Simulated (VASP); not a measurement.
# Fe (P6_3/mmc) in VASP: a series of runs

The runs below take Fe through single point, with LDA.

Program: VASP 6.6.1. These are calculated values, not measurements. Logs are shortened: lines on timing, memory, paths and dates and some standing lists are left out, and cuts for length are marked.

## (1) The cell of the first run

Symmetry: P6_3/mmc, No. 194, hexagonal system. Conventional cell: a = 2.429 Å, b = 2.429 Å, c = 7.817 Å, α = 90.00°, β = 90.00°, γ = 120.00°. Fe (site symmetry -3m) has 12 Fe at 2.41 to 2.43 Å within 3.2 Å. Fe (site symmetry -6m2) has 12 Fe at 2.41 to 2.43 Å within 3.2 Å.

This isn't the form of Fe at room conditions, which is bcc.

## (2) Single point, LDA (9.98 Å³/atom)

File INCAR:

```
ALGO     = Normal         # electronic algorithm
EDIFF    = 1E-7           # SCF threshold, eV
ENCUT    = 520            # plane-wave cutoff, eV
ISIF     = 2              # what is computed and relaxed
ISMEAR   = -1             # smearing method
LASPH    = T              # aspherical terms in the spheres
LCHARG   = F              # write CHGCAR
LREAL    = F              # projectors in reciprocal space
LWAVE    = F              # write WAVECAR
NBANDS   = 24             # bands
NELM     = 100            # most SCF steps
PREC     = Accurate       # precision mode
SIGMA    = 0.1            # smearing width, eV
```

File KPOINTS:

```
k-points
0
Gamma
  17 17 5
```

File POSCAR:

```
Fe
1.0
    2.4287540096      0.0000000000      0.0000000000
   -1.2143770048      2.1033626719      0.0000000000
    0.0000000000      0.0000000000      7.8166380747
Fe
4
Direct
    1.0000000000      0.0000000000      0.0000000000
    1.0000000000      0.0000000000      0.5000000000
    0.3333333333      0.6666666667      0.2500000000
    0.6666666667      0.3333333333      0.7500000000
```

Potentials or basis: VASP PAW LDA potentials, release 64 (Fe).

The run is started by

```bash
> cat potpaw_LDA.64/Fe/POTCAR > POTCAR
> mpirun -np 1 vasp_std > vasp.out
```

OUTCAR:

```text
EDIFF = 1E-7
   ENCUT = 520
   ISIF = 2
   ISMEAR = -1
   LASPH = T
   LREAL = F
   NELM = 100
   PREC = Accurate

 ion  position               nearest neighbor table
   1  0.000  0.000  0.000-   3 2.41   4 2.41   4 2.41   3 2.41   4 2.41   3 2.41
   2  0.000  0.000  0.500-   3 2.41   4 2.41   4 2.41   3 2.41   4 2.41   3 2.41
   3  0.333  0.667  0.250-   1 2.41   2 2.41   1 2.41   2 2.41   1 2.41   2 2.41
   4  0.667  0.333  0.750-   1 2.41   2 2.41   1 2.41   2 2.41   1 2.41   2 2.41

  LATTYP: Found a hexagonal cell.
 ALAT       =     2.4287540096
 C/A-ratio  =     3.2183737191

  Lattice vectors:

 A1 = (   2.4287540096,   0.0000000000,   0.0000000000)
 A2 = (  -1.2143770048,   2.1033626719,   0.0000000000)
 A3 = (   0.0000000000,   0.0000000000,   7.8166380747)

Analysis of symmetry for initial positions (statically):
=====================================================================
 Subroutine PRICEL returns:
 Original cell was already a primitive cell.

 Routine SETGRP: Setting up the symmetry group for a
 hexagonal supercell.

 Subroutine GETGRP returns: Found 24 space group operations
 (whereof 12 operations were pure point group operations)
 out of a pool of 24 trial point group operations.

The static configuration has the point symmetry D_3d.
 The point group associated with its full space group is D_6h.

Analysis of symmetry for dynamics (positions and initial velocities):
=====================================================================
 Subroutine PRICEL returns:
 Original cell was already a primitive cell.

 Routine SETGRP: Setting up the symmetry group for a
 hexagonal supercell.

 Subroutine GETGRP returns: Found 24 space group operations
 (whereof 12 operations were pure point group operations)
 out of a pool of 24 trial point group operations.

The dynamic configuration has the point symmetry D_3d.
 The point group associated with its full space group is D_6h.

 Subroutine INISYM returns: Found 24 space group operations
 (whereof 12 operations are pure point group operations),
 and found     1 'primitive' translations

----------------------------------------------------------------------------------------

                                     Primitive cell

  volume of cell :      39.9317

  direct lattice vectors                    reciprocal lattice vectors
     2.428754010  0.000000000  0.000000000     0.411733752  0.237714592  0.000000000
    -1.214377005  2.103362672  0.000000000     0.000000000  0.475429185  0.000000000
     0.000000000  0.000000000  7.816638075     0.000000000  0.000000000  0.127932238

  length of vectors
     2.428754010  2.428754010  7.816638075     0.475429185  0.475429185  0.127932238

  position of ions in fractional coordinates (direct lattice)
     0.000000000  0.000000000  0.000000000
     0.000000000  0.000000000  0.500000000
     0.333333333  0.666666667  0.250000000
     0.666666667  0.333333333  0.750000000

  ion indices of the primitive-cell ions
   primitive index   ion index
                 1           1
                 2           2
                 3           3
                 4           4

----------------------------------------------------------------------------------------

 KPOINTS: k-points

Automatic generation of k-mesh.
 Grid dimensions read from file:
 generate k-points for:   17   17    5

 Generating k-lattice:

  Cartesian coordinates                     Fractional coordinates (reciprocal lattice)
     0.024219632  0.013983211  0.000000000     0.058823529  0.000000000  0.000000000
     0.000000000  0.027966423  0.000000000     0.000000000  0.058823529  0.000000000
     0.000000000  0.000000000  0.025586448     0.000000000  0.000000000  0.200000000

  Length of vectors
     0.027966423  0.027966423  0.025586448

  Shift w.r.t. Gamma in fractional coordinates (k-lattice)
     0.000000000  0.000000000  0.000000000

 Subroutine IBZKPT returns following result:
 ===========================================

 Found     99 irreducible k-points:

 Following reciprocal coordinates:
            Coordinates               Weight
  0.000000  0.000000  0.000000      1.000000
  0.058824  0.000000  0.000000      6.000000
  0.117647 -0.000000  0.000000      6.000000
  0.176471  0.000000  0.000000      6.000000
  0.235294 -0.000000  0.000000      6.000000
  0.294118  0.000000  0.000000      6.000000
[... 16 lines left out ...]
  0.411765  0.117647  0.000000     12.000000
  0.176471  0.176471  0.000000      6.000000
 [... further k-points ...]
   k-points           NKPTS =     99   k-points in BZ     NKDIM =     99   number of bands    NBANDS=     24
   number of dos      NEDOS =    301   number of ions     NIONS =      4
   total plane-waves  NPLWV =  19440
   dimension x,y,z NGX =    18 NGY =   18 NGZ =   60
   dimension x,y,z NGXF=    36 NGYF=   36 NGZF=  120
   ions per type =               4
   NGX,Y,Z   is equivalent  to a cutoff of  12.32, 12.32, 12.76 a.u.
   NGXF,Y,Z  is equivalent  to a cutoff of  24.64, 24.64, 25.52 a.u.
 SYSTEM =  unknown system
   PREC   = accura    normal or accurate (medium, high low for compatibility)
   ISTART =      0    job   : 0-new  1-cont  2-samecut
   ICHARG =      2    charge: 1-file 2-atom 10-const
   ISPIN  =      1    spin polarized calculation?
   LNONCOLLINEAR =      F non collinear calculations
   LSORBIT =      F    spin-orbit coupling
   LASPH  =      T    aspherical Exc in radial PAW
   ENCUT  =  520.0 eV  38.22 Ry    6.18 a.u.   4.52  4.52 14.53*2*pi/ulx,y,z
   NELM   =    100;   NELMIN=  2; NELMDL= -5     # of ELM steps
   EDIFF  = 0.1E-06   stopping-criterion for ELM
   LREAL  =      F    real-space projection
   EDIFFG = 0.1E-05   stopping-criterion for IOM
   NSW    =      0    number of steps for IOM
   IBRION =     -1    ionic relax: 0-MD 1-quasi-New 2-CG
   NFREE  =      0    steps in history (QN), initial steepest desc. (CG)
   ISIF   =      2    stress and relaxation
   ISYM   =      2    0-nonsym 1-usesym 2-fastsym
   POTIM  = 0.5000    time-step for ionic-motion
   TEBEG  =    0.0;   TEEND  =   0.0 temperature during run
   PSTRESS=    0.0 pullay stress
   NELECT =      32.0000    total number of electrons
   NUPDOWN=      -1.0000    fix difference up-down
   EMIN   =  10.00;   EMAX   =-10.00  energy-range for DOS
   EFERMI =   0.00;   METHOD = LEGACY
   ISMEAR =    -1;   SIGMA  =   0.10  broadening in eV -4-tet -1-fermi 0-gaus
   EFERMI_NEDOS =   21; number of points for ismear=-14 and -15
   IALGO  =     38    algorithm
   IMIX   =      4    mixing-type and parameters
     AMIX     =   0.40;   BMIX     =  1.00
     AMIX_MAG =   1.60;   BMIX_MAG =  1.00
  volume/ion in A,a.u.               =       9.98        67.37
  Fermi-wavevector in a.u.,A,eV,Ry     =   1.520614  2.873543 31.460293  2.312266
  Thomas-Fermi vector in A             =   2.629441
   LORBIT       =      0    0 simple, 1 ext, 2 COOP (PROOUT), +10 PAW based schemes
   GGA     = CA    functional components
   LHFCALC =     F    Hartree Fock is set to
   AEXX    =    0.0000 exact exchange contribution
   IVDW    =     0    specifies the selected vdW correction
   LEPSILON=     F    determine dielectric tensor
   LRPA    =     F    only Hartree local field effects (RPA)
 non-spin polarized calculation
  energy-cutoff  :      520.00
  volume of cell :       39.93
 maximum number of plane-waves:      1103
 NGX is ok and might be reduce to    18
   NGX =  9   NGY =  9   NGZ = 29

 number of electron      32.0000033 magnetization

 Free energy of the ion-electron system (eV)
  ---------------------------------------------------
  ext. energy  EPLUGINS =         0.00000000
  ---------------------------------------------------
  free energy    TOTEN  =       -37.43924264 eV

  energy without entropy =      -37.22254203  energy(sigma->0) =      -37.33089233

 E-fermi :   6.9824     XC(G=0): -14.1934

 val. band max:        6.9821455953   @ k =   0.1765   0.0588   0.4000
 cond. band min:       6.9826879933   @ k =   0.2941   0.1176   0.4000
 fundamental gap:      0.0005423980
 Fermi energy:         6.9823936571

 k-point     1 :       0.0000    0.0000    0.0000
  band No.  band energies     occupation
      1      -1.9829      2.00000
      2       0.4209      2.00000
      3       0.4281      2.00000
      4       1.9474      2.00000
      5       4.7853      2.00000
      6       4.7860      2.00000
[... 16 lines left out ...]
     23       7.9122      0.00018
     24       7.9122      0.00018

 k-point     2 :       0.0588    0.0000    0.0000
  band No.  band energies     occupation
      1      -1.8502      2.00000
      2       0.5341      2.00000
      3       0.5407      2.00000
      4       2.0403      2.00000
      5       4.6586      2.00000
      6       4.7241      2.00000
[... 16 lines left out ...]
     23       7.9223      0.00017
     24       8.7606      0.00000

 k-point     3 :       0.1176   -0.0000    0.0000
  band No.  band energies     occupation
      1      -1.4603      2.00000
      2       0.8552      2.00000
      3       0.8597      2.00000
      4       2.2993      2.00000
      5       4.3962      2.00000
      6       4.5677      2.00000
[... 16 lines left out ...]
     23       7.9507      0.00012
     24       9.9376      0.00000
[... 514 lines left out ...]
 k-point    23 :       0.4118    0.1176    0.0000
  band No.  band energies     occupation
      1       2.1251      2.00000
      2       2.1796      2.00000
      3       2.6137      2.00000
      4       3.1187      2.00000
      5       3.5143      2.00000
      6       3.5309      2.00000
[... 16 lines left out ...]
     23      11.1410      0.00000
     24      12.6381      0.00000

 k-point    24 :       0.1765    0.1765    0.0000
  band No.  band energies     occupation
      1       1.0943      2.00000
      2       2.3482      2.00000
      3       2.3563      2.00000
      4       3.3934      2.00000
      5       3.5172      2.00000
      6       3.7123      2.00000
[... 16 lines left out ...]
     23       8.8609      0.00000
     24      14.3370      0.00000

 [... further k-points ...]

------------------------ aborting loop because EDIFF is reached ----------------------------------------

  FORCE on cell =-STRESS in cart. coord.  units (eV):
  Direction    XX          YY          ZZ          XY          YZ          ZX
  --------------------------------------------------------------------------------------
  -------------------------------------------------------------------------------------
  Total       -3.0893634     -3.0893634     -3.1872978      0.0000000      0.0000000     -0.0000000
  in kB     -123.9543807   -123.9543807   -127.8837988      0.0000000      0.0000000     -0.0000000
  external PRESSURE =    -125.2641868 kB  Pullay stress =       0.0000000 kB

 VOLUME and BASIS-vectors are now :
 -----------------------------------------------------------------------------
  energy-cutoff  :      520.00
  volume of cell :       39.93
      direct lattice vectors                 reciprocal lattice vectors
     2.428754010  0.000000000  0.000000000     0.411733752  0.237714592  0.000000000
    -1.214377005  2.103362672  0.000000000     0.000000000  0.475429185  0.000000000
     0.000000000  0.000000000  7.816638075     0.000000000  0.000000000  0.127932238

 POSITION                                       TOTAL-FORCE (eV/Angst)
 -----------------------------------------------------------------------------------
      0.00000      0.00000      0.00000         0.000000      0.000000      0.000000
      0.00000      0.00000      3.90832         0.000000      0.000000      0.000000
     -0.00000      1.40224      1.95416        -0.000000      0.000000     -0.000000
      1.21438      0.70112      5.86248         0.000000     -0.000000     -0.000000
 -----------------------------------------------------------------------------------
    total drift:                                0.000000     -0.000000      0.000000

  FREE ENERGIE OF THE ION-ELECTRON SYSTEM (eV)
  ---------------------------------------------------
  free  energy   TOTEN  =       -37.4392426374 eV

  energy  without entropy=      -37.2225420312  energy(sigma->0) =      -37.33089233
```

Run time: 2.1 min. Hardware: 1 thread of Intel Xeon 8259CL, shared host; peak memory 0.19 GiB.

Results:

```
Free energy            : -37.4392 eV
Pressure               : -12.5 GPa
Band gap on the k mesh : zero (bands 16 and 17 overlap by 1.79 eV)
```

Stress tensor (GPa, compression positive):
```
-12.40   0.00   0.00
  0.00 -12.40   0.00
  0.00   0.00 -12.79
```

Caveat: the cell stands under tension; the run has no spin polarisation.

## (3) Single point, LDA (10.37 Å³/atom)

This run uses another cell than the first one, of 10.37 Å³/atom.

File INCAR:

```
  PREC = Accurate
  ENCUT = 520
  EDIFF = 1E-6
  ISMEAR = -1
  SIGMA = 0.1
  LREAL = F
  LASPH = T
  NELM = 80
  ALGO = Normal
  ISIF = 2
  LWAVE = F
  LCHARG = F
  NBANDS = 24
```

File KPOINTS:

```
Automatic mesh
0
Gamma
  17 17 5
```

File POSCAR:

```
Fe
1.0
    2.4595009953      0.0000000000      0.0000000000
   -1.2297504977      2.1299903426      0.0000000000
    0.0000000000      0.0000000000      7.9155933654
Fe
4
Direct
    1.0000000000      0.0000000000      0.0000000000
    1.0000000000      0.0000000000      0.5000000000
    0.3333333333      0.6666666667      0.2500000000
    0.6666666667      0.3333333333      0.7500000000
```

Potentials or basis: VASP PAW LDA potentials, release 64 (Fe).

The run is started by

```bash
> cat potpaw_LDA.64/Fe/POTCAR > POTCAR
> mpirun -np 1 vasp_std > vasp.out
```

It took 1.8 min on 1 thread of Intel Xeon 8259CL, shared host; peak memory 0.19 GiB.

Results (log left out):

```yaml
Free_energy: -37.2709 eV
Pressure: -22.3 GPa
Band_gap_on_the_k_mesh: zero (bands 16 and 17 overlap by 1.69 eV)
```

Stress tensor (GPa, compression positive):
```
-22.14   0.00   0.00
  0.00 -22.14   0.00
  0.00   0.00 -22.70
```

Levels at points of the mesh, in eV from the Fermi level:
```csv
k point,band 12,band 13,band 14,band 15,band 16,band 17,band 18,band 19,band 20,band 21
"(0.00, 0.00, 0.00)",-1.37,-1.37,-1.30,-1.30,-0.46,-0.46,-0.02,-0.02,0.34,0.34
```

Caveat: the cell stands under tension; the run has no spin polarisation.
